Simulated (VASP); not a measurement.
# BAs in VASP: a series of runs

Runs on BAs. Level: PBE+D3(BJ). Tasks: single point.

Program: VASP 6.6.1. These are calculated values, not measurements. Logs are shortened: lines on timing, memory, paths and dates and some standing lists are left out, and cuts for length are marked.

## Step 1: The cell of the first run

The cell holds a slab with vacuum, 4 atoms: a = 3.375 Å, b = 3.375 Å, c = 17.500 Å, α = 90.00°, β = 90.00°, γ = 120.00°.

## Step 2: Single point, PBE+D3(BJ)

INCAR

```
SYSTEM = BAs
  ALGO = Normal
  DIPOL = 0.5 0.5 0.342
  EDIFF = 1E-6
  ENCUT = 420
  GGA = PE
  GGA_COMPAT = .FALSE.
  IDIPOL = 3
  ISIF = 2
  ISMEAR = 0
  IVDW = 12
  LASPH = .TRUE.
  LCHARG = .FALSE.
  LDIPOL = .TRUE.
  LREAL = .FALSE.
  LWAVE = .FALSE.
  NBANDS = 16
  NELM = 120
  NELMDL = -8
  PREC = Accurate
  SIGMA = 0.05
```

KPOINTS

```
k-points
0
G
  9 9 1
  0 0 0
```

POSCAR

```
BAs
1.0
    3.3752581598      0.0000000000      0.0000000000
   -1.6876290799      2.9230593107      0.0000000000
    0.0000000000      0.0000000000     17.5000000000
B As
2 2
Direct
    0.3333333333      0.6666666667      0.2571428571
    0.3333333333      0.6666666667      0.4274285714
    0.6666666667      0.3333333333      0.2571428571
    0.6666666667      0.3333333333      0.4274285714
```

Potentials or basis: VASP PAW PBE potentials, release 64 (B, As).

Launch:

```
> cat potpaw_PBE.64/B/POTCAR potpaw_PBE.64/As/POTCAR > POTCAR
> mpirun -np 1 vasp_std > vasp.out
```

OUTCAR:

```text
SYSTEM = BAs
   EDIFF = 1E-6
   ENCUT = 420
   GGA = PE
   ISIF = 2
   ISMEAR = 0
   IVDW = 12
   LASPH = .TRUE.
   LREAL = .FALSE.
   NELM = 120
   NELMDL = -8
   PREC = Accurate
 IVDW          = 12

 ion  position               nearest neighbor table
   1  0.333  0.667  0.257-   3 1.95   3 1.95   3 1.95
   2  0.333  0.667  0.427-   4 1.95   4 1.95   4 1.95
   3  0.667  0.333  0.257-   1 1.95   1 1.95   1 1.95
   4  0.667  0.333  0.427-   2 1.95   2 1.95   2 1.95

  LATTYP: Found a hexagonal cell.
 ALAT       =     3.3752581598
 C/A-ratio  =     5.1847885914

  Lattice vectors:

 A1 = (   3.3752581598,   0.0000000000,   0.0000000000)
 A2 = (  -1.6876290799,   2.9230593107,   0.0000000000)
 A3 = (   0.0000000000,   0.0000000000,  17.5000000000)

Analysis of symmetry for initial positions (statically):
=====================================================================
 Subroutine PRICEL returns:
 Original cell was already a primitive cell.

 Routine SETGRP: Setting up the symmetry group for a
 hexagonal supercell.

 Subroutine GETGRP returns: Found 12 space group operations
 (whereof  6 operations were pure point group operations)
 out of a pool of 24 trial point group operations.

The static configuration has the point symmetry C_3v.
 The point group associated with its full space group is D_3h.

Analysis of symmetry for dynamics (positions and initial velocities):
=====================================================================
 Subroutine PRICEL returns:
 Original cell was already a primitive cell.

 Routine SETGRP: Setting up the symmetry group for a
 hexagonal supercell.

 Subroutine GETGRP returns: Found 12 space group operations
 (whereof  6 operations were pure point group operations)
 out of a pool of 24 trial point group operations.

The dynamic configuration has the point symmetry C_3v.
 The point group associated with its full space group is D_3h.

 Subroutine INISYM returns: Found 12 space group operations
 (whereof  6 operations are pure point group operations),
 and found     1 'primitive' translations

----------------------------------------------------------------------------------------

                                     Primitive cell

  volume of cell :     172.6564

  direct lattice vectors                    reciprocal lattice vectors
     3.375258160  0.000000000  0.000000000     0.296273634  0.171053662  0.000000000
    -1.687629080  2.923059311  0.000000000     0.000000000  0.342107324  0.000000000
     0.000000000  0.000000000 17.500000000     0.000000000  0.000000000  0.057142857

  length of vectors
     3.375258160  3.375258160 17.500000000     0.342107324  0.342107324  0.057142857

  position of ions in fractional coordinates (direct lattice)
     0.333333333  0.666666667  0.257142857
     0.333333333  0.666666667  0.427428571
     0.666666667  0.333333333  0.257142857
     0.666666667  0.333333333  0.427428571

  ion indices of the primitive-cell ions
   primitive index   ion index
                 1           1
                 2           2
                 3           3
                 4           4

----------------------------------------------------------------------------------------

 KPOINTS: k-points

Automatic generation of k-mesh.
 Grid dimensions read from file:
 generate k-points for:    9    9    1

 Generating k-lattice:

  Cartesian coordinates                     Fractional coordinates (reciprocal lattice)
     0.032919293  0.019005962  0.000000000     0.111111111  0.000000000  0.000000000
     0.000000000  0.038011925  0.000000000     0.000000000  0.111111111  0.000000000
     0.000000000  0.000000000  0.057142857     0.000000000  0.000000000  1.000000000

  Length of vectors
     0.038011925  0.038011925  0.057142857

  Shift w.r.t. Gamma in fractional coordinates (k-lattice)
     0.000000000  0.000000000  0.000000000

 Subroutine IBZKPT returns following result:
 ===========================================

 Found     12 irreducible k-points:

 Following reciprocal coordinates:
            Coordinates               Weight
  0.000000  0.000000  0.000000      1.000000
  0.111111  0.000000  0.000000      6.000000
  0.222222  0.000000  0.000000      6.000000
  0.333333 -0.000000  0.000000      6.000000
  0.444444  0.000000  0.000000      6.000000
  0.111111  0.111111  0.000000      6.000000
  0.222222  0.111111  0.000000     12.000000
  0.333333  0.111111  0.000000     12.000000
  0.444444  0.111111  0.000000      6.000000
  0.222222  0.222222  0.000000      6.000000
  0.333333  0.222222  0.000000     12.000000
  0.333333  0.333333  0.000000      2.000000
   k-points           NKPTS =     12   k-points in BZ     NKDIM =     12   number of bands    NBANDS=     16
   number of dos      NEDOS =    301   number of ions     NIONS =      4
   total plane-waves  NPLWV =  69120
   dimension x,y,z NGX =    24 NGY =   24 NGZ =  120
   dimension x,y,z NGXF=    48 NGYF=   48 NGZF=  240
   ions per type =               2   2
   NGX,Y,Z   is equivalent  to a cutoff of  11.82, 11.82, 11.40 a.u.
   NGXF,Y,Z  is equivalent  to a cutoff of  23.64, 23.64, 22.80 a.u.
 SYSTEM =  BAs
   PREC   = accura    normal or accurate (medium, high low for compatibility)
   ISTART =      0    job   : 0-new  1-cont  2-samecut
   ICHARG =      2    charge: 1-file 2-atom 10-const
   ISPIN  =      1    spin polarized calculation?
   LNONCOLLINEAR =      F non collinear calculations
   LSORBIT =      F    spin-orbit coupling
   LASPH  =      T    aspherical Exc in radial PAW
   ENCUT  =  420.0 eV  30.87 Ry    5.56 a.u.   5.64  5.64 29.24*2*pi/ulx,y,z
   NELM   =    120;   NELMIN=  2; NELMDL= -8     # of ELM steps
   EDIFF  = 0.1E-05   stopping-criterion for ELM
   LREAL  =      F    real-space projection
   EDIFFG = 0.1E-04   stopping-criterion for IOM
   NSW    =      0    number of steps for IOM
   IBRION =     -1    ionic relax: 0-MD 1-quasi-New 2-CG
   NFREE  =      0    steps in history (QN), initial steepest desc. (CG)
   ISIF   =      2    stress and relaxation
   ISYM   =      2    0-nonsym 1-usesym 2-fastsym
   POTIM  = 0.5000    time-step for ionic-motion
   TEBEG  =    0.0;   TEEND  =   0.0 temperature during run
   PSTRESS=    0.0 pullay stress
   NELECT =      16.0000    total number of electrons
   NUPDOWN=      -1.0000    fix difference up-down
   EMIN   =  10.00;   EMAX   =-10.00  energy-range for DOS
   EFERMI =   0.00;   METHOD = LEGACY
   ISMEAR =     0;   SIGMA  =   0.05  broadening in eV -4-tet -1-fermi 0-gaus
   EFERMI_NEDOS =   21; number of points for ismear=-14 and -15
   IALGO  =     38    algorithm
   IMIX   =      4    mixing-type and parameters
     AMIX     =   0.40;   BMIX     =  1.00
     AMIX_MAG =   1.60;   BMIX_MAG =  1.00
  volume/ion in A,a.u.               =      43.16       291.29
  Fermi-wavevector in a.u.,A,eV,Ry     =   0.740833  1.399972  7.467343  0.548834
  Thomas-Fermi vector in A             =   1.835330
   LORBIT       =      0    0 simple, 1 ext, 2 COOP (PROOUT), +10 PAW based schemes
   GGA     = PE    functional components
   LHFCALC =     F    Hartree Fock is set to
   AEXX    =    0.0000 exact exchange contribution
   IVDW    =    12    specifies the selected vdW correction
   LEPSILON=     F    determine dielectric tensor
   LRPA    =     F    only Hartree local field effects (RPA)
 non-spin polarized calculation
 Gauss-broadening in eV      SIGMA  =   0.05
  energy-cutoff  :      420.00
  volume of cell :      172.66
 maximum number of plane-waves:      3407
 NGX is ok and might be reduce to    24
   NGX = 11   NGY = 11   NGZ = 59

 dipolmoment           0.000000      0.000000      0.000016 electrons x Angstroem

 number of electron      15.9999998 magnetization

 dipolmoment           0.000000      0.000000     -0.000001 electrons x Angstroem

 Free energy of the ion-electron system (eV)
  ---------------------------------------------------
  ext. energy  EPLUGINS =         0.00000000
  ---------------------------------------------------
  free energy    TOTEN  =       -20.59623302 eV

  energy without entropy =      -20.59575673  energy(sigma->0) =      -20.59599487

 E-fermi :  -1.2810     XC(G=0):  -4.2318

 val. band max:       -1.3547262167   @ k =   0.4444   0.0000   0.0000
 cond. band min:      -1.2073392647   @ k =   0.4444   0.0000   0.0000
 fundamental gap:      0.1473869519
 Fermi energy:        -1.2810293141

 k-point     1 :       0.0000    0.0000    0.0000
  band No.  band energies     occupation
      1     -16.0775      2.00000
      2     -15.1907      2.00000
      3      -6.9831      2.00000
      4      -3.9582      2.00000
      5      -3.4191      2.00000
      6      -3.4191      2.00000
[... 8 lines left out ...]
     15       3.4391      0.00000
     16       3.4391      0.00000

 k-point     2 :       0.1111    0.0000    0.0000
  band No.  band energies     occupation
      1     -15.9048      2.00000
      2     -15.0208      2.00000
      3      -6.7910      2.00000
      4      -4.5501      2.00000
      5      -4.0177      2.00000
      6      -3.7882      2.00000
[... 8 lines left out ...]
     15       4.0993      0.00000
     16       4.1123      0.00000

 k-point     3 :       0.2222    0.0000    0.0000
  band No.  band energies     occupation
      1     -15.3989      2.00000
      2     -14.5231      2.00000
      3      -6.6270      2.00000
      4      -6.2241      2.00000
      5      -5.9703      2.00000
      6      -4.5153      2.00000
[... 8 lines left out ...]
     15       4.7970      0.00000
     16       5.3020      0.00000
[... 134 lines left out ...]
 k-point    11 :       0.3333    0.2222    0.0000
  band No.  band energies     occupation
      1     -13.4661      2.00000
      2     -12.6178      2.00000
      3      -9.8902      2.00000
      4      -9.1330      2.00000
      5      -7.4111      2.00000
      6      -6.8035      2.00000
[... 8 lines left out ...]
     15       6.3108      0.00000
     16       6.7210      0.00000

 k-point    12 :       0.3333    0.3333    0.0000
  band No.  band energies     occupation
      1     -13.1626      2.00000
      2     -12.3179      2.00000
      3      -9.9993      2.00000
      4      -9.2321      2.00000
      5      -8.0538      2.00000
      6      -7.4281      2.00000
[... 8 lines left out ...]
     15       6.6102      0.00000
     16       7.3045      0.00000

------------------------ aborting loop because EDIFF is reached ----------------------------------------

 vacuum level on the upper side and lower side of the slab       (xc-potential included)        -0.163        -0.164

 Edisp (eV)   -0.84720

 E8    (eV) :    -0.3533

  FORCE on cell =-STRESS in cart. coord.  units (eV):
  Direction    XX          YY          ZZ          XY          YZ          ZX
  --------------------------------------------------------------------------------------
  -------------------------------------------------------------------------------------
  Total       0.20510     0.20510     2.75992     0.00000     0.00000    -0.00000
  in kB       1.90322     1.90322    25.61087     0.00000     0.00000    -0.00000
  external pressure =        9.81 kB  Pullay stress =        0.00 kB

 VOLUME and BASIS-vectors are now :
 -----------------------------------------------------------------------------
  energy-cutoff  :      420.00
  volume of cell :      172.66
      direct lattice vectors                 reciprocal lattice vectors
     3.375258160  0.000000000  0.000000000     0.296273634  0.171053662  0.000000000
    -1.687629080  2.923059311  0.000000000     0.000000000  0.342107324  0.000000000
     0.000000000  0.000000000 17.500000000     0.000000000  0.000000000  0.057142857

 POSITION                                       TOTAL-FORCE (eV/Angst)
 -----------------------------------------------------------------------------------
     -0.00000      1.94871      4.50000         0.000000     -0.000000     -0.321857
     -0.00000      1.94871      7.48000        -0.000000     -0.000000      0.321857
      1.68763      0.97435      4.50000        -0.000000      0.000000     -0.611058
      1.68763      0.97435      7.48000         0.000000      0.000000      0.611058
 -----------------------------------------------------------------------------------
    total drift:                                0.000001     -0.000001     -0.000033

  FREE ENERGIE OF THE ION-ELECTRON SYSTEM (eV)
  ---------------------------------------------------
  free  energy   TOTEN  =       -21.4434334111 eV

  energy  without entropy=      -21.4429571196  energy(sigma->0) =      -21.44319527

 vacuum level on the upper side and lower side of the slab         3.328         3.327
```

Wall time 52 s (1 thread of Intel Xeon 8259CL, shared host); peak memory 0.25 GiB.

Results:

* Free energy: -21.4434 eV
* Largest force: 0.611 eV/Å
* Band gap on the k mesh: 0.15 eV, direct
* Dispersion energy per atom: -0.212 eV

Forces on the atoms (eV/Å):
```
B    0.000  0.000 -0.322
B    0.000  0.000  0.322
As   0.000  0.000 -0.611
As   0.000  0.000  0.611
```

## Step 3: Single point, PBE+D3(BJ)

INCAR

```
SYSTEM = BAs
  PREC = Accurate
  ENCUT = 420
  EDIFF = 1E-6
  ISMEAR = 0
  SIGMA = 0.05
  LREAL = .False.
  LASPH = .True.
  NELM = 120
  ALGO = Normal
  ISIF = 2
  LWAVE = .False.
  LCHARG = .False.
  LDIPOL = .True.
  IDIPOL = 3
  DIPOL = 0.5 0.5 0.377
  GGA = PE
  IVDW = 12
  NBANDS = 16
  GGA_COMPAT = .False.
  NELMDL = -8
```

KPOINTS

```
regular mesh
0
Gamma
  9 9 1
  0 0 0
```

POSCAR

```
BAs
1.0
    3.3752581598      0.0000000000      0.0000000000
   -1.6876290799      2.9230593107      0.0000000000
    0.0000000000      0.0000000000     17.5000000000
B As
2 2
Direct
    0.3333333333      0.6666666667      0.2571428571
    0.3333333333      0.6666666667      0.4960000000
    0.6666666667      0.3333333333      0.2571428571
    0.6666666667      0.3333333333      0.4960000000
```

Potentials or basis: VASP PAW PBE potentials, release 64 (B, As).

Launch:

```
> cat potpaw_PBE.64/B/POTCAR potpaw_PBE.64/As/POTCAR > POTCAR
> mpirun -np 1 vasp_std > vasp.out
```

It took 65 s on 1 thread of Intel Xeon 8259CL, shared host; peak memory 0.25 GiB.

The run converged. Its results:

* Free energy: -21.9284 eV
* Largest force: 0.016 eV/Å
* Band gap on the k mesh: 0.14 eV, direct
* Dispersion energy per atom: -0.169 eV

Forces on the atoms (eV/Å):
```
B    0.000  0.000 -0.012
B    0.000  0.000  0.012
As   0.000  0.000  0.016
As   0.000  0.000 -0.016
```

Levels at points of the mesh, in eV from the valence-band top:
```
           k point  band 5  band 6  band 7  band 8  band 9  band 10  band 11  band 12
(0.00, 0.00, 0.00)   -1.87   -1.87   -1.84   -1.84    3.19     3.50     3.56     4.04
```

## Step 4: Single point, PBE+D3(BJ)

INCAR

```
SYSTEM = BAs
  PREC = Accurate
  ENCUT = 420
  EDIFF = 1E-6
  ISMEAR = 0
  SIGMA = 0.05
  LREAL = .FALSE.
  LASPH = .TRUE.
  NELM = 120
  ALGO = Normal
  ISIF = 2
  LWAVE = .FALSE.
  LCHARG = .FALSE.
  LDIPOL = .TRUE.
  IDIPOL = 3
  DIPOL = 0.5 0.5 0.350
  GGA = PE
  IVDW = 12
  NBANDS = 16
  GGA_COMPAT = .FALSE.
  NELMDL = -8
```

KPOINTS

```
regular mesh
0
G
  9 9 1
  0 0 0
```

POSCAR

```
BAs
1.0
    3.3752581598      0.0000000000      0.0000000000
   -1.6876290799      2.9230593107      0.0000000000
    0.0000000000      0.0000000000     17.5000000000
B As
2 2
Direct
    0.3333333333      0.6666666667      0.2571428571
    0.3333333333      0.6666666667      0.4428571429
    0.6666666667      0.3333333333      0.2571428571
    0.6666666667      0.3333333333      0.4428571429
```

Launch:

```
> cat potpaw_PBE.64/B/POTCAR potpaw_PBE.64/As/POTCAR > POTCAR
> mpirun -np 1 vasp_std > vasp.out
```

Run time: 73 s. Hardware: 1 thread of Intel Xeon 8259CL, shared host; peak memory 0.25 GiB.

Results (log left out):

- Free energy: -21.6311 eV
- Largest force: 0.568 eV/Å
- Band gap on the k mesh: 0.03 eV, indirect (least direct gap 0.11 eV)
- Dispersion energy per atom: -0.201 eV

Forces in eV/Å, atoms in the order of the input:
```
B    0.000  0.000 -0.381
B    0.000  0.000  0.381
As   0.000  0.000 -0.568
As   0.000  0.000  0.568
```

Levels at points of the mesh, in eV from the valence-band top:
| k point | band 4 | band 5 | band 6 | band 7 | band 8 | band 9 | band 10 | band 11 | band 12 | band 13 |
| --- | --- | --- | --- | --- | --- | --- | --- | --- | --- | --- |
| (0.00, 0.00, 0.00) | -3.15 | -2.03 | -2.03 | -1.81 | -1.81 | 2.93 | 3.61 | 3.78 | 4.21 | 4.21 |

## Step 5: Single point, PBE+D3(BJ)

INCAR

```
  PREC = Accurate
  ENCUT = 420
  EDIFF = 1E-6
  ISMEAR = 0
  SIGMA = 0.05
  LREAL = F
  LASPH = T
  NELM = 120
  ALGO = Normal
  ISIF = 2
  LWAVE = F
  LCHARG = F
  LDIPOL = T
  IDIPOL = 3
  DIPOL = 0.5 0.5 0.365
  GGA = PE
  IVDW = 12
  NBANDS = 16
  GGA_COMPAT = F
  NELMDL = -8
```

KPOINTS

```
Automatic mesh
0
Gamma
  9 9 1
```

POSCAR

```
BAs
1.0
    3.3752581598      0.0000000000      0.0000000000
   -1.6876290799      2.9230593107      0.0000000000
    0.0000000000      0.0000000000     17.5000000000
B As
2 2
Direct
    0.3333333333      0.6666666667      0.2571428571
    0.3333333333      0.6666666667      0.4731428571
    0.6666666667      0.3333333333      0.2571428571
    0.6666666667      0.3333333333      0.4731428571
```

Launch:

```
> cat potpaw_PBE.64/B/POTCAR potpaw_PBE.64/As/POTCAR > POTCAR
> mpirun -np 1 vasp_std > vasp.out
```

Run time: 72 s. Hardware: 1 thread of Intel Xeon 8259CL, shared host; peak memory 0.25 GiB.

The run converged. Its results:

```
Free energy                : -21.9088 eV
Largest force              : 0.073 eV/Å
Band gap on the k mesh     : 0.27 eV, direct
Dispersion energy per atom : -0.182 eV
```

Forces on the atoms (eV/Å):
```
B    0.000  0.000 -0.073
B    0.000  0.000  0.073
As   0.000  0.000 -0.073
As   0.000  0.000  0.073
```

Levels at points of the mesh, in eV from the valence-band top:
```
           k point  band 5  band 6  band 7  band 8  band 9  band 10  band 11  band 12
(0.00, 0.00, 0.00)   -1.85   -1.85   -1.79   -1.79    3.28     3.52     3.67     4.15
```

## Step 6: Single point, PBE+D3(BJ)

INCAR

```
PREC = Accurate ; ENCUT = 420
EDIFF = 1E-6 ; ISMEAR = 0
SIGMA = 0.05 ; LREAL = False
LASPH = True ; NELM = 120
ALGO = Normal ; ISIF = 2
LWAVE = False ; LCHARG = True
LDIPOL = True ; IDIPOL = 3
DIPOL = 0.5 0.5 0.394 ; GGA = PE
IVDW = 12 ; LELF = True
LVHAR = True ; LVACPOTAV = True
NBANDS = 16 ; GGA_COMPAT = False
NELMDL = -8
```

KPOINTS is that of step 5.

POSCAR

```
BAs
1.0
    3.3752581598      0.0000000000      0.0000000000
   -1.6876290799      2.9230593107      0.0000000000
    0.0000000000      0.0000000000     17.5000000000
B As
2 2
Direct
    0.3333333333      0.6666666667      0.2571428571
    0.3333333333      0.6666666667      0.5302857143
    0.6666666667      0.3333333333      0.2571428571
    0.6666666667      0.3333333333      0.5302857143
```

Potentials or basis: VASP PAW PBE potentials, release 64 (B, As).

Launch:

```
> cat potpaw_PBE.64/B/POTCAR potpaw_PBE.64/As/POTCAR > POTCAR
> mpirun -np 1 vasp_std > vasp.out
```

Wall time 74 s (1 thread of Intel Xeon 8259CL, shared host); peak memory 0.25 GiB.

It converged, with:

```
Free energy                : -21.9015 eV
Largest force              : 0.047 eV/Å
Band gap on the k mesh     : 0.49 eV, direct
Dispersion energy per atom : -0.155 eV
```

Forces in eV/Å, atoms in the order of the input:
```
B    0.000  0.000  0.013
B    0.000  0.000 -0.013
As   0.000  0.000  0.047
As   0.000  0.000 -0.047
```

Levels at points of the mesh, in eV from the valence-band top:
| k point | band 4 | band 5 | band 6 | band 7 | band 8 | band 9 | band 10 | band 11 | band 12 | band 13 |
| --- | --- | --- | --- | --- | --- | --- | --- | --- | --- | --- |
| (0.00, 0.00, 0.00) | -3.93 | -1.67 | -1.67 | -1.66 | -1.66 | 3.29 | 3.71 | 3.72 | 4.17 | 4.69 |
